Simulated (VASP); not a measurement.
# CoO (P3m1) in VASP: single point with LDA

Aim: the single point of CoO with LDA.

Program: VASP 6.6.1. These are calculated values, not measurements. Logs are shortened: lines on timing, memory, paths and dates and some standing lists are left out, and cuts for length are marked.

### 1 The cell of the first run

The typed cell holds 4 atoms: a = 3.198 Å, b = 3.198 Å, c = 5.229 Å, α = 90.00°, β = 90.00°, γ = 120.00°.

### 2 Single point, LDA, collinear spin, antiferromagnetic start

File INCAR:

```
  PREC = Accurate
  ENCUT = 600
  EDIFF = 1E-6
  ISMEAR = 0
  SIGMA = 0.1
  LREAL = False
  LASPH = True
  NELM = 200
  ALGO = Normal
  ISIF = 2
  LWAVE = False
  LCHARG = False
  ISPIN = 2
  MAGMOM = -3 3 0 0
  LORBIT = 11
  LMAXMIX = 4
  NBANDS = 27
  GGA_COMPAT = False
```

File KPOINTS:

```
regular mesh
0
Gamma
  6 6 4
```

File POSCAR:

```
CoO
1.0
    3.1976457435      0.0000000000      0.0000000000
   -1.5988228718      2.7692424462      0.0000000000
    0.0000000000      0.0000000000      5.2287097100
Co O
2 2
Direct
    0.0000000000      0.0000000000      0.0034741400
    0.3333333300      0.6666666700      0.5033624100
    0.0000000000      0.0000000000      0.3716088500
    0.3333333300      0.6666666700      0.8715556000
```

Potentials or basis: VASP PAW LDA potentials, release 64 (Co, O).

Started as:

```sh
$ cat potpaw_LDA.64/Co/POTCAR potpaw_LDA.64/O/POTCAR > POTCAR
$ mpirun -np 1 vasp_std > vasp.out
```

OUTCAR:

```text
PREC = Accurate
   ENCUT = 600
   EDIFF = 1E-6
   ISMEAR = 0
   LREAL = False
   LASPH = True
   NELM = 200
   ISIF = 2
   ISPIN = 2
   LORBIT = 11

 ion  position               nearest neighbor table
   1  0.000  0.000  0.003-   3 1.92   4 1.97   4 1.97   4 1.97
   2  0.333  0.667  0.503-   4 1.93   3 1.97   3 1.97   3 1.97
   3  0.000  0.000  0.372-   1 1.92   2 1.97   2 1.97   2 1.97
   4  0.333  0.667  0.872-   2 1.93   1 1.97   1 1.97   1 1.97

  LATTYP: Found a hexagonal cell.
 ALAT       =     3.1976457435
 C/A-ratio  =     1.6351747909

  Lattice vectors:

 A1 = (   3.1976457435,   0.0000000000,   0.0000000000)
 A2 = (  -1.5988228718,   2.7692424462,   0.0000000000)
 A3 = (   0.0000000000,   0.0000000000,   5.2287097100)

Analysis of symmetry for initial positions (statically):
=====================================================================
 Subroutine PRICEL returns:
 Original cell was already a primitive cell.

 Routine SETGRP: Setting up the symmetry group for a
 hexagonal supercell.

 Subroutine GETGRP returns: Found  6 space group operations
 (whereof  6 operations were pure point group operations)
 out of a pool of 24 trial point group operations.

The static configuration has the point symmetry C_3v.

Analysis of symmetry for dynamics (positions and initial velocities):
=====================================================================
 Subroutine PRICEL returns:
 Original cell was already a primitive cell.

 Routine SETGRP: Setting up the symmetry group for a
 hexagonal supercell.

 Subroutine GETGRP returns: Found  6 space group operations
 (whereof  6 operations were pure point group operations)
 out of a pool of 24 trial point group operations.

The dynamic configuration has the point symmetry C_3v.

Analysis of structural, dynamic, and magnetic symmetry:
=====================================================================
 Subroutine PRICEL returns:
 Original cell was already a primitive cell.

 Routine SETGRP: Setting up the symmetry group for a
 hexagonal supercell.

 Subroutine GETGRP returns: Found  6 space group operations
 (whereof  6 operations were pure point group operations)
 out of a pool of 24 trial point group operations.

The overall configuration has the point symmetry C_3v.

 Subroutine INISYM returns: Found  6 space group operations
 (whereof  6 operations are pure point group operations),
 and found     1 'primitive' translations

----------------------------------------------------------------------------------------

                                     Primitive cell

  volume of cell :      46.3005

  direct lattice vectors                    reciprocal lattice vectors
     3.197645743  0.000000000  0.000000000     0.312730077  0.180554794  0.000000000
    -1.598822872  2.769242446  0.000000000     0.000000000  0.361109588  0.000000000
     0.000000000  0.000000000  5.228709710     0.000000000  0.000000000  0.191251773

  length of vectors
     3.197645743  3.197645744  5.228709710     0.361109588  0.361109588  0.191251773

  position of ions in fractional coordinates (direct lattice)
     0.000000000  0.000000000  0.003474140
     0.333333330  0.666666670  0.503362410
     0.000000000  0.000000000  0.371608850
     0.333333330  0.666666670  0.871555600

  ion indices of the primitive-cell ions
   primitive index   ion index
                 1           1
                 2           2
                 3           3
                 4           4

----------------------------------------------------------------------------------------

 KPOINTS: regular mesh

Automatic generation of k-mesh.
 Grid dimensions read from file:
 generate k-points for:    6    6    4

 Generating k-lattice:

  Cartesian coordinates                     Fractional coordinates (reciprocal lattice)
     0.052121680  0.030092466  0.000000000     0.166666667 -0.000000000  0.000000000
     0.000000000  0.060184931  0.000000000     0.000000000  0.166666667  0.000000000
     0.000000000  0.000000000  0.047812943     0.000000000  0.000000000  0.250000000

  Length of vectors
     0.060184931  0.060184931  0.047812943

  Shift w.r.t. Gamma in fractional coordinates (k-lattice)
     0.000000000  0.000000000  0.000000000

 Subroutine IBZKPT returns following result:
 ===========================================

 Found     24 irreducible k-points:

 Following reciprocal coordinates:
            Coordinates               Weight
  0.000000  0.000000  0.000000      1.000000
  0.166667  0.000000  0.000000      6.000000
  0.333333  0.000000  0.000000      6.000000
  0.500000  0.000000  0.000000      3.000000
  0.166667  0.166667  0.000000      6.000000
  0.333333  0.166667  0.000000     12.000000
[... 16 lines left out ...]
  0.333333  0.166667  0.500000     12.000000
  0.333333  0.333333  0.500000      2.000000
   k-points           NKPTS =     24   k-points in BZ     NKDIM =     24   number of bands    NBANDS=     27
   number of dos      NEDOS =    301   number of ions     NIONS =      4
   total plane-waves  NPLWV =  32928
   dimension x,y,z NGX =    28 NGY =   28 NGZ =   42
   dimension x,y,z NGXF=    56 NGYF=   56 NGZF=   84
   ions per type =               2   2
   NGX,Y,Z   is equivalent  to a cutoff of  14.56, 14.56, 13.35 a.u.
   NGXF,Y,Z  is equivalent  to a cutoff of  29.11, 29.11, 26.71 a.u.
 SYSTEM =  unknown system
   PREC   = accura    normal or accurate (medium, high low for compatibility)
   ISTART =      0    job   : 0-new  1-cont  2-samecut
   ICHARG =      2    charge: 1-file 2-atom 10-const
   ISPIN  =      2    spin polarized calculation?
   LNONCOLLINEAR =      F non collinear calculations
   LSORBIT =      F    spin-orbit coupling
   LASPH  =      T    aspherical Exc in radial PAW
   ENCUT  =  600.0 eV  44.10 Ry    6.64 a.u.   6.39  6.39 10.44*2*pi/ulx,y,z
   NELM   =    200;   NELMIN=  2; NELMDL= -5     # of ELM steps
   EDIFF  = 0.1E-05   stopping-criterion for ELM
   LREAL  =      F    real-space projection
   EDIFFG = 0.1E-04   stopping-criterion for IOM
   NSW    =      0    number of steps for IOM
   IBRION =     -1    ionic relax: 0-MD 1-quasi-New 2-CG
   NFREE  =      0    steps in history (QN), initial steepest desc. (CG)
   ISIF   =      2    stress and relaxation
   ISYM   =      2    0-nonsym 1-usesym 2-fastsym
   POTIM  = 0.5000    time-step for ionic-motion
   TEBEG  =    0.0;   TEEND  =   0.0 temperature during run
   PSTRESS=    0.0 pullay stress
   NELECT =      30.0000    total number of electrons
   NUPDOWN=      -1.0000    fix difference up-down
   EMIN   =  10.00;   EMAX   =-10.00  energy-range for DOS
   EFERMI =   0.00;   METHOD = LEGACY
   ISMEAR =     0;   SIGMA  =   0.10  broadening in eV -4-tet -1-fermi 0-gaus
   EFERMI_NEDOS =   21; number of points for ismear=-14 and -15
   IALGO  =     38    algorithm
   IMIX   =      4    mixing-type and parameters
     AMIX     =   0.40;   BMIX     =  1.00
     AMIX_MAG =   1.60;   BMIX_MAG =  1.00
  volume/ion in A,a.u.               =      11.58        78.11
  Fermi-wavevector in a.u.,A,eV,Ry     =   1.416620  2.677023 27.304329  2.006812
  Thomas-Fermi vector in A             =   2.537935
   LORBIT       =     11    0 simple, 1 ext, 2 COOP (PROOUT), +10 PAW based schemes
   GGA     = CA    functional components
   LHFCALC =     F    Hartree Fock is set to
   AEXX    =    0.0000 exact exchange contribution
   IVDW    =     0    specifies the selected vdW correction
   LEPSILON=     F    determine dielectric tensor
   LRPA    =     F    only Hartree local field effects (RPA)
 spin polarized calculation
 Gauss-broadening in eV      SIGMA  =   0.10
  energy-cutoff  :      600.00
  volume of cell :       46.30
 maximum number of plane-waves:      1578
 NGX is ok and might be reduce to    28

 number of electron      30.0000001 magnetization       0.1698134

 number of electron      30.0000001 magnetization      -0.0020209

 Free energy of the ion-electron system (eV)
  ---------------------------------------------------
  ext. energy  EPLUGINS =         0.00000000
  ---------------------------------------------------
  free energy    TOTEN  =       -29.85357927 eV

  energy without entropy =      -29.82412419  energy(sigma->0) =      -29.83885173

 E-fermi :   5.6436     XC(G=0): -11.6554

 val. band max:        5.6234666234   @ k =   0.3333   0.1667   0.5000
 cond. band min:       5.6616316551   @ k =   0.0000   0.1667   0.2500
 fundamental gap:      0.0381650317
 Fermi energy:         5.6435618202

 spin component 1

 k-point     1 :       0.0000    0.0000    0.0000
  band No.  band energies     occupation
      1     -14.0356      1.00000
      2     -13.3369      1.00000
      3      -1.3416      1.00000
      4      -0.1845      1.00000
      5      -0.1509      1.00000
      6      -0.1509      1.00000
[... 19 lines left out ...]
     26      20.5096      0.00000
     27      22.0942      0.00000
[... 666 lines left out ...]
      4      -0.8093      1.00000
      5      -0.6243      1.00000
      6      -0.2865      1.00000
[... 19 lines left out ...]
     26      20.5550      0.00000
     27      22.6762      0.00000
 Fermi energy:         5.6435618202

 spin component 2

 k-point     1 :       0.0000    0.0000    0.0000
  band No.  band energies     occupation
      1     -14.0348      1.00000
      2     -13.3384      1.00000
      3      -1.3415      1.00000
      4      -0.1855      1.00000
      5      -0.1477      1.00000
      6      -0.1477      1.00000
[... 19 lines left out ...]
     26      20.5090      0.00000
     27      22.0941      0.00000
[... 667 lines left out ...]
      5      -0.6224      1.00000
      6      -0.2894      1.00000
[... 19 lines left out ...]
     26      20.5533      0.00000
     27      22.6932      0.00000

------------------------ aborting loop because EDIFF is reached ----------------------------------------

  FORCE on cell =-STRESS in cart. coord.  units (eV):
  Direction    XX          YY          ZZ          XY          YZ          ZX
  --------------------------------------------------------------------------------------
  -------------------------------------------------------------------------------------
  Total       -5.8315241     -5.8315241     -5.0780710      0.0000000     -0.0000000      0.0000000
  in kB     -201.7933250   -201.7933251   -175.7209296      0.0000000     -0.0000000      0.0000000
  external PRESSURE =    -193.1025266 kB  Pullay stress =       0.0000000 kB

 VOLUME and BASIS-vectors are now :
 -----------------------------------------------------------------------------
  energy-cutoff  :      600.00
  volume of cell :       46.30
      direct lattice vectors                 reciprocal lattice vectors
     3.197645743  0.000000000  0.000000000     0.312730077  0.180554794  0.000000000
    -1.598822872  2.769242446  0.000000000     0.000000000  0.361109588  0.000000000
     0.000000000  0.000000000  5.228709710     0.000000000  0.000000000  0.191251773

 POSITION                                       TOTAL-FORCE (eV/Angst)
 -----------------------------------------------------------------------------------
      0.00000      0.00000      0.01817         0.000000      0.000000     -0.001725
     -0.00000      1.84616      2.63194         0.000000     -0.000000      0.002482
      0.00000      0.00000      1.94303         0.000000     -0.000000     -0.000980
     -0.00000      1.84616      4.55711        -0.000000     -0.000000      0.000224
 -----------------------------------------------------------------------------------
    total drift:                                0.000019     -0.000011      0.000349

  FREE ENERGIE OF THE ION-ELECTRON SYSTEM (eV)
  ---------------------------------------------------
  free  energy   TOTEN  =       -29.8535792651 eV

  energy  without entropy=      -29.8241241914  energy(sigma->0) =      -29.83885173

 total charge

# of ion       s       p       d       tot
------------------------------------------
    1        0.342   0.431   7.246   8.019
    2        0.342   0.431   7.246   8.019
    3        1.541   3.386   0.000   4.927
    4        1.541   3.386   0.000   4.927
--------------------------------------------------
tot          3.765   7.634  14.493  25.892

 magnetization (x)

# of ion       s       p       d       tot
------------------------------------------
    1       -0.006  -0.032  -1.971  -2.009
    2        0.006   0.032   1.970   2.008
    3        0.009   0.117   0.000   0.126
    4       -0.009  -0.117   0.000  -0.126
--------------------------------------------------
tot         -0.000  -0.000  -0.001  -0.002
```

It took 92 s on 1 thread of Intel Xeon (Emerald Rapids), shared host; peak memory 0.19 GiB.

What came out:

```
Free energy                                           : -29.8536 eV
Pressure                                              : -19.3 GPa
Band gap on the k mesh                                : zero (filled and empty bands overlap)
Net moment                                            : 0.00 μB per cell
Site moments                                          : Co -2.01, +2.01; O +0.13, -0.13 μB
Valence electrons inside the program's atomic spheres : Co 8.02; O 4.93
```

Forces on the atoms (eV/Å):
```
Co   0.000  0.000 -0.002
Co   0.000  0.000  0.002
O    0.000  0.000 -0.001
O    0.000  0.000  0.000
```

Caveat: the k points lie up to 0.38 Å⁻¹ apart; semilocal functionals often make such compounds metallic where correlation or magnetic order opens a gap, which also shifts bond lengths. With open d or f shells a metallic result of LDA can be an artefact of self-interaction; +U or a hybrid may open a gap.

The gap in the log of VASP goes by the Fermi energy; the results here count the filled bands.